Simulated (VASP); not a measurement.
A run of VASP 6.6.1 is set up as follows.

Contents of INCAR:

```
SYSTEM = Ge
ALGO = Normal
DIPOL = 0.5 0.5 0.292
EDIFF = 1E-6
ENCUT = 410
GGA_COMPAT = .False.
IDIPOL = 3
ISIF = 2
ISMEAR = 0
LASPH = .True.
LCHARG = .False.
LDIPOL = .True.
LREAL = .False.
LWAVE = .False.
NBANDS = 21
NELM = 120
NELMDL = -8
PREC = Accurate
SIGMA = 0.03
```

Contents of KPOINTS:

```
k-points
0
Gamma
  12 12 1
  0 0 0
```

Contents of POSCAR:

```
Ge
1.0
    3.9515200839      0.0000000000      0.0000000000
   -1.9757600419      3.4221167762      0.0000000000
    0.0000000000      0.0000000000     25.1599999975
Ge
2
Direct
    0.3333333333      0.6666666667      0.2790766481
    0.6666666667      0.3333333333      0.3043891708
```

Potentials or basis: VASP PAW LDA potentials, release 64 (Ge_d).

Launch:

```sh
$ cat potpaw_LDA.64/Ge_d/POTCAR > POTCAR
$ mpirun -np 1 vasp_std > vasp.out
```

(1) Estimate the band gap on the k mesh.

(2) What does it give for the largest force?

## Answers

(1) zero (filled and empty bands touch).

(2) 0.003 eV/Å.

Time and hardware: the LDA single point behind this (2 atoms in its input) took 3.2 min of wall time on one MPI rank of Intel Xeon (Emerald Rapids). The host was shared with other jobs.
